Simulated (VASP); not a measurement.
# AcAs (F-43m) in VASP: notebook

Aim: see how the results for AcAs move with the level of theory and the settings. Levels: PBE, PBEsol, LDA. Tasks: single point.

Program: VASP 6.6.1. These are calculated values, not measurements. Logs are shortened: lines on timing, memory, paths and dates and some standing lists are left out, and cuts for length are marked.

**1. The cell of the first run**

The structure is cubic, space group F-43m (No. 216). Conventional cell: a = 7.053 Å, b = 7.053 Å, c = 7.053 Å, α = 90.00°, β = 90.00°, γ = 90.00°. Within 4.0 Å of Ac (site symmetry -43m) lie 4 As at 3.05 Å. As (site symmetry -43m) has 4 Ac at 3.05 Å within 4.0 Å.

**2. Single point, PBE (43.85 Å³/atom)**

File INCAR:

```
SYSTEM = AcAs
PREC     = Accurate       ! precision mode
ENCUT    = 500            ! plane-wave cutoff, eV
EDIFF    = 1E-6           ! SCF threshold, eV
ISMEAR   = 0              ! smearing method
SIGMA    = 0.05           ! smearing width, eV
LREAL    = .FALSE.        ! projectors in reciprocal space
LASPH    = .TRUE.         ! aspherical terms in the spheres
NELM     = 200            ! most SCF steps
ALGO     = Normal         ! electronic algorithm
ISIF     = 2              ! what is computed and relaxed
LWAVE    = .FALSE.        ! write WAVECAR
LCHARG   = .TRUE.         ! write CHGCAR
GGA      = PE             ! functional
LELF     = .TRUE.         ! ELF
LVHAR    = .TRUE.       
NBANDS   = 15             ! bands
GGA_COMPAT= .FALSE.      
LMAXMIX  = 6              ! l up to which the mixer works
```

File KPOINTS:

```
regular mesh
0
G
  8 8 8
  0 0 0
```

File POSCAR:

```
AcAs
1.0
    0.0000000000      3.5263468188      3.5263468188
    3.5263468188      0.0000000000      3.5263468188
    3.5263468188      3.5263468188      0.0000000000
Ac As
1 1
Direct
    0.0000000000      0.0000000000      0.0000000000
    0.2500000000      0.2500000000      0.2500000000
```

Potentials or basis: VASP PAW PBE potentials, release 64 (Ac, As).

Launch:

```bash
$ cat potpaw_PBE.64/Ac/POTCAR potpaw_PBE.64/As/POTCAR > POTCAR
$ mpirun -np 1 vasp_std > vasp.out
```

OUTCAR:

```text
SYSTEM = AcAs
   PREC = Accurate
   ENCUT = 500
   EDIFF = 1E-6
   ISMEAR = 0
   LREAL = .FALSE.
   LASPH = .TRUE.
   NELM = 200
   ISIF = 2
   GGA = PE

 ion  position               nearest neighbor table
   1  0.000  0.000  0.000-   2 3.05   2 3.05   2 3.05   2 3.05
   2  0.250  0.250  0.250-   1 3.05   1 3.05   1 3.05   1 3.05

  LATTYP: Found a face centered cubic cell.
 ALAT       =     7.0526936376

  Lattice vectors:

 A1 = (   0.0000000000,   3.5263468188,   3.5263468188)
 A2 = (   3.5263468188,   0.0000000000,   3.5263468188)
 A3 = (   3.5263468188,   3.5263468188,   0.0000000000)

Analysis of symmetry for initial positions (statically):
=====================================================================
 Subroutine PRICEL returns:
 Original cell was already a primitive cell.

 Routine SETGRP: Setting up the symmetry group for a
 face centered cubic supercell.

 Subroutine GETGRP returns: Found 24 space group operations
 (whereof 24 operations were pure point group operations)
 out of a pool of 48 trial point group operations.

The static configuration has the point symmetry T_d .

Analysis of symmetry for dynamics (positions and initial velocities):
=====================================================================
 Subroutine PRICEL returns:
 Original cell was already a primitive cell.

 Routine SETGRP: Setting up the symmetry group for a
 face centered cubic supercell.

 Subroutine GETGRP returns: Found 24 space group operations
 (whereof 24 operations were pure point group operations)
 out of a pool of 48 trial point group operations.

The dynamic configuration has the point symmetry T_d .

 Subroutine INISYM returns: Found 24 space group operations
 (whereof 24 operations are pure point group operations),
 and found     1 'primitive' translations

----------------------------------------------------------------------------------------

                                     Primitive cell

  volume of cell :      87.7011

  direct lattice vectors                    reciprocal lattice vectors
     0.000000000  3.526346819  3.526346819    -0.141789797  0.141789797  0.141789797
     3.526346819  0.000000000  3.526346819     0.141789797 -0.141789797  0.141789797
     3.526346819  3.526346819  0.000000000     0.141789797  0.141789797 -0.141789797

  length of vectors
     4.987007497  4.987007497  4.987007497     0.245587133  0.245587133  0.245587133

  position of ions in fractional coordinates (direct lattice)
     0.000000000  0.000000000  0.000000000
     0.250000000  0.250000000  0.250000000

  ion indices of the primitive-cell ions
   primitive index   ion index
                 1           1
                 2           2

----------------------------------------------------------------------------------------

 KPOINTS: regular mesh

Automatic generation of k-mesh.
 Grid dimensions read from file:
 generate k-points for:    8    8    8

 Generating k-lattice:

  Cartesian coordinates                     Fractional coordinates (reciprocal lattice)
    -0.017723725  0.017723725  0.017723725     0.125000000  0.000000000  0.000000000
     0.017723725 -0.017723725  0.017723725     0.000000000  0.125000000  0.000000000
     0.017723725  0.017723725 -0.017723725     0.000000000  0.000000000  0.125000000

  Length of vectors
     0.030698392  0.030698392  0.030698392

  Shift w.r.t. Gamma in fractional coordinates (k-lattice)
     0.000000000  0.000000000  0.000000000

 Subroutine IBZKPT returns following result:
 ===========================================

 Found     29 irreducible k-points:

 Following reciprocal coordinates:
            Coordinates               Weight
  0.000000  0.000000  0.000000      1.000000
  0.125000  0.000000  0.000000      8.000000
  0.250000  0.000000  0.000000      8.000000
  0.375000  0.000000  0.000000      8.000000
  0.500000  0.000000  0.000000      4.000000
  0.125000  0.125000  0.000000      6.000000
[... 16 lines left out ...]
  0.500000  0.250000  0.125000     48.000000
 -0.375000  0.250000  0.125000     24.000000
 [... further k-points ...]
   k-points           NKPTS =     29   k-points in BZ     NKDIM =     29   number of bands    NBANDS=     15
   number of dos      NEDOS =    301   number of ions     NIONS =      2
   total plane-waves  NPLWV =  46656
   dimension x,y,z NGX =    36 NGY =   36 NGZ =   36
   dimension x,y,z NGXF=    72 NGYF=   72 NGZF=   72
   ions per type =               1   1
   NGX,Y,Z   is equivalent  to a cutoff of  12.00, 12.00, 12.00 a.u.
   NGXF,Y,Z  is equivalent  to a cutoff of  24.00, 24.00, 24.00 a.u.
 SYSTEM =  AcAs
   PREC   = accura    normal or accurate (medium, high low for compatibility)
   ISTART =      0    job   : 0-new  1-cont  2-samecut
   ICHARG =      2    charge: 1-file 2-atom 10-const
   ISPIN  =      1    spin polarized calculation?
   LNONCOLLINEAR =      F non collinear calculations
   LSORBIT =      F    spin-orbit coupling
   LASPH  =      T    aspherical Exc in radial PAW
   ENCUT  =  500.0 eV  36.75 Ry    6.06 a.u.   9.09  9.09  9.09*2*pi/ulx,y,z
   NELM   =    200;   NELMIN=  2; NELMDL= -5     # of ELM steps
   EDIFF  = 0.1E-05   stopping-criterion for ELM
   LREAL  =      F    real-space projection
   EDIFFG = 0.1E-04   stopping-criterion for IOM
   NSW    =      0    number of steps for IOM
   IBRION =     -1    ionic relax: 0-MD 1-quasi-New 2-CG
   NFREE  =      0    steps in history (QN), initial steepest desc. (CG)
   ISIF   =      2    stress and relaxation
   ISYM   =      2    0-nonsym 1-usesym 2-fastsym
   POTIM  = 0.5000    time-step for ionic-motion
   TEBEG  =    0.0;   TEEND  =   0.0 temperature during run
   PSTRESS=    0.0 pullay stress
   NELECT =      16.0000    total number of electrons
   NUPDOWN=      -1.0000    fix difference up-down
   EMIN   =  10.00;   EMAX   =-10.00  energy-range for DOS
   EFERMI =   0.00;   METHOD = LEGACY
   ISMEAR =     0;   SIGMA  =   0.05  broadening in eV -4-tet -1-fermi 0-gaus
   EFERMI_NEDOS =   21; number of points for ismear=-14 and -15
   IALGO  =     38    algorithm
   IMIX   =      4    mixing-type and parameters
     AMIX     =   0.40;   BMIX     =  1.00
     AMIX_MAG =   1.60;   BMIX_MAG =  1.00
  volume/ion in A,a.u.               =      43.85       295.92
  Fermi-wavevector in a.u.,A,eV,Ry     =   0.928496  1.754602 11.729636  0.862104
  Thomas-Fermi vector in A             =   2.054678
   LORBIT       =      0    0 simple, 1 ext, 2 COOP (PROOUT), +10 PAW based schemes
   GGA     = PE    functional components
   LHFCALC =     F    Hartree Fock is set to
   AEXX    =    0.0000 exact exchange contribution
   IVDW    =     0    specifies the selected vdW correction
   LEPSILON=     F    determine dielectric tensor
   LRPA    =     F    only Hartree local field effects (RPA)
 non-spin polarized calculation
 Gauss-broadening in eV      SIGMA  =   0.05
  energy-cutoff  :      500.00
  volume of cell :       87.70
 maximum number of plane-waves:      2252
   NGX = 19   NGY = 19   NGZ = 19

 number of electron      16.0000000 magnetization

 Free energy of the ion-electron system (eV)
  ---------------------------------------------------
  ext. energy  EPLUGINS =         0.00000000
  ---------------------------------------------------
  free energy    TOTEN  =       -10.79860689 eV

  energy without entropy =      -10.79860689  energy(sigma->0) =      -10.79860689

 E-fermi :   2.8507     XC(G=0):  -8.0131

 val. band max:        2.5831658502   @ k =  -0.2500   0.5000   0.2500
 cond. band min:       3.6790843760   @ k =   0.0000   0.0000   0.0000
 fundamental gap:      1.0959185259
 Fermi energy:         2.8507119617

 k-point     1 :       0.0000    0.0000    0.0000
  band No.  band energies     occupation
      1     -32.1159      2.00000
      2     -11.8140      2.00000
      3     -11.8140      2.00000
      4     -11.8140      2.00000
      5      -6.5150      2.00000
      6       1.4447      2.00000
      7       1.4447      2.00000
      8       1.4447      2.00000
      9       3.6791      0.00000
     10       5.7714      0.00000
     11       5.7714      0.00000
     12       7.2646      0.00000
     13       7.2646      0.00000
     14       7.2646      0.00000
     15       8.7270      0.00000

 k-point     2 :       0.1250    0.0000    0.0000
  band No.  band energies     occupation
      1     -32.1152      2.00000
      2     -11.8649      2.00000
      3     -11.8193      2.00000
      4     -11.8193      2.00000
      5      -6.4220      2.00000
      6       1.2654      2.00000
      7       1.5062      2.00000
      8       1.5062      2.00000
      9       4.1644      0.00000
     10       5.6167      0.00000
     11       5.6167      0.00000
     12       7.1584      0.00000
     13       7.5594      0.00000
     14       7.5594      0.00000
     15       8.6590      0.00000

 k-point     3 :       0.2500    0.0000    0.0000
  band No.  band energies     occupation
      1     -32.1132      2.00000
      2     -11.9816      2.00000
      3     -11.8319      2.00000
      4     -11.8319      2.00000
      5      -6.2087      2.00000
      6       1.0974      2.00000
      7       1.6463      2.00000
      8       1.6463      2.00000
      9       5.0534      0.00000
     10       5.5038      0.00000
     11       5.5038      0.00000
     12       7.0827      0.00000
     13       8.0072      0.00000
     14       8.0072      0.00000
     15       8.0853      0.00000
[... 343 lines left out ...]
 k-point    23 :       0.5000    0.2500    0.1250
  band No.  band energies     occupation
      1     -32.1103      2.00000
      2     -12.0905      2.00000
      3     -11.9046      2.00000
      4     -11.8617      2.00000
      5      -5.8866      2.00000
      6       1.0806      2.00000
      7       1.7760      2.00000
      8       2.0583      2.00000
      9       4.7716      0.00000
     10       5.5263      0.00000
     11       6.2625      0.00000
     12       6.9640      0.00000
     13       7.5182      0.00000
     14       7.9482      0.00000
     15       8.3118      0.00000

 k-point    24 :      -0.3750    0.2500    0.1250
  band No.  band energies     occupation
      1     -32.1096      2.00000
      2     -12.1168      2.00000
      3     -11.9148      2.00000
      4     -11.8688      2.00000
      5      -5.8221      2.00000
      6       1.2767      2.00000
      7       1.6675      2.00000
      8       2.1319      2.00000
      9       4.6092      0.00000
     10       5.6392      0.00000
     11       6.1252      0.00000
     12       6.9459      0.00000
     13       7.4809      0.00000
     14       7.8976      0.00000
     15       8.3006      0.00000

 [... further k-points ...]

------------------------ aborting loop because EDIFF is reached ----------------------------------------

  FORCE on cell =-STRESS in cart. coord.  units (eV):
  Direction    XX          YY          ZZ          XY          YZ          ZX
  --------------------------------------------------------------------------------------
  -------------------------------------------------------------------------------------
  Total        0.0027194      0.0027194      0.0027194     -0.0000000      0.0000000      0.0000000
  in kB        0.0496805      0.0496805      0.0496805     -0.0000000      0.0000000      0.0000000
  external PRESSURE =       0.0496805 kB  Pullay stress =       0.0000000 kB

 VOLUME and BASIS-vectors are now :
 -----------------------------------------------------------------------------
  energy-cutoff  :      500.00
  volume of cell :       87.70
      direct lattice vectors                 reciprocal lattice vectors
     0.000000000  3.526346819  3.526346819    -0.141789797  0.141789797  0.141789797
     3.526346819  0.000000000  3.526346819     0.141789797 -0.141789797  0.141789797
     3.526346819  3.526346819  0.000000000     0.141789797  0.141789797 -0.141789797

 POSITION                                       TOTAL-FORCE (eV/Angst)
 -----------------------------------------------------------------------------------
      0.00000      0.00000      0.00000         0.000000      0.000000      0.000000
      1.76317      1.76317      1.76317        -0.000000     -0.000000     -0.000000
 -----------------------------------------------------------------------------------
    total drift:                               -0.000000     -0.000000      0.000000

  FREE ENERGIE OF THE ION-ELECTRON SYSTEM (eV)
  ---------------------------------------------------
  free  energy   TOTEN  =       -10.7986068918 eV

  energy  without entropy=      -10.7986068918  energy(sigma->0) =      -10.79860689
```

It took 78 s on 1 thread of Intel Xeon 8259CL, shared host; peak memory 0.24 GiB.

Results:

```
Free energy            : -10.7986 eV
Pressure               : 0.0 GPa
Band gap on the k mesh : 1.10 eV (least direct gap 1.47 eV)
```

Caveat: spin-orbit coupling is left out, which moves the levels of the heavy elements. A k mesh can miss the band edges.

**3. Single point, PBEsol**

File INCAR:

```
SYSTEM = AcAs
PREC = Accurate
ENCUT = 500
EDIFF = 1E-6
ISMEAR = 0
SIGMA = 0.05
LREAL = .FALSE.
LASPH = .TRUE.
NELM = 200
ALGO = Normal
ISIF = 2
LWAVE = .FALSE.
LCHARG = .FALSE.
GGA = PS
NBANDS = 15
GGA_COMPAT = .FALSE.
LMAXMIX = 6
```

KPOINTS is that of step 2.

POSCAR is that of step 2.

Potentials or basis: VASP PAW PBE potentials, release 64 (Ac, As).

Launch:

```bash
$ cat potpaw_PBE.64/Ac/POTCAR potpaw_PBE.64/As/POTCAR > POTCAR
$ mpirun -np 1 vasp_std > vasp.out
```

Run time: 72 s. Hardware: 1 thread of Intel Xeon 8259CL, shared host; peak memory 0.23 GiB.

It converged, with:

```
Free energy            : -11.4504 eV
Pressure               : -1.4 GPa
Band gap on the k mesh : 0.98 eV (least direct gap 1.39 eV)
```

Levels at points of the mesh, in eV from the valence-band top:
```tsv
k point	band 6	band 7	band 8	band 9	band 10	band 11
(0.00, 0.00, 0.00)	-1.15	-1.15	-1.15	0.98	3.15	3.15
(0.50, 0.00, 0.00)	-1.33	-0.78	-0.78	2.85	3.23	3.45
(0.50, 0.50, 0.00)	-2.04	-0.02	-0.02	1.45	2.90	4.26
```

Caveat: the PAW data sets were made with another functional, which shifts forces and pressure a little; spin-orbit coupling is left out, which moves the levels of the heavy elements. A k mesh can miss the band edges.

**4. Single point, LDA**

File INCAR:

```
PREC     = Accurate       # precision mode
ENCUT    = 500            # plane-wave cutoff, eV
EDIFF    = 1E-6           # SCF threshold, eV
ISMEAR   = 0              # smearing method
SIGMA    = 0.05           # smearing width, eV
LREAL    = False          # projectors in reciprocal space
LASPH    = True           # aspherical terms in the spheres
NELM     = 200            # most SCF steps
ALGO     = Normal         # electronic algorithm
ISIF     = 2              # what is computed and relaxed
LWAVE    = False          # write WAVECAR
LCHARG   = True           # write CHGCAR
LELF     = True           # ELF
LVHAR    = True         
NBANDS   = 15             # bands
GGA_COMPAT= False        
LMAXMIX  = 6              # l up to which the mixer works
```

File KPOINTS:

```
Automatic mesh
0
Gamma
  8 8 8
```

POSCAR is that of step 3.

Potentials or basis: VASP PAW LDA potentials, release 64 (Ac, As).

Launch:

```bash
$ cat potpaw_LDA.64/Ac/POTCAR potpaw_LDA.64/As/POTCAR > POTCAR
$ mpirun -np 1 vasp_std > vasp.out
```

Wall time 64 s (1 thread of Intel Xeon 8259CL, shared host); peak memory 0.21 GiB.

It converged, with:

```yaml
Free_energy: -11.8515 eV
Pressure: -2.4 GPa
Band_gap_on_the_k_mesh: 0.92 eV (least direct gap 1.35 eV)
```

Levels at points of the mesh, in eV from the valence-band top:
```csv
k point,band 4,band 5,band 6,band 7,band 8,band 9,band 10,band 11,band 12,band 13
"(0.00, 0.00, 0.00)",-14.38,-9.15,-1.15,-1.15,-1.15,0.92,3.09,3.09,4.54,4.54
"(0.50, 0.00, 0.00)",-14.41,-8.57,-1.33,-0.79,-0.79,2.78,3.19,3.39,3.39,4.28
"(0.50, 0.50, 0.00)",-14.46,-8.36,-2.05,-0.01,-0.01,1.42,2.86,4.19,4.19,4.33
```

Caveat: spin-orbit coupling is left out, which moves the levels of the heavy elements.

**5. Summary**

| level | potentials or basis | gap on the mesh (eV) | pressure (GPa) |
| --- | --- | --- | --- |
| PBE | VASP PAW PBE potentials, release 64 (Ac, As) | 1.10 | 0.0 |
| PBEsol | VASP PAW PBE potentials, release 64 (Ac, As) | 0.98 | -1.4 |
| LDA | VASP PAW LDA potentials, release 64 (Ac, As) | 0.92 | -2.4 |

Alike in all rows: task single point; no spin polarisation; cell as given; k mesh 8 × 8 × 8; cutoff (eV) 500; smearing gaussian 0.05 eV.

Caveats: spin-orbit coupling is left out, which moves the levels of the heavy elements; the PAW data sets were made with another functional, which shifts forces and pressure a little (at least some runs).

Total energies depend on the potentials used, so only differences within one code and one set of settings carry meaning.
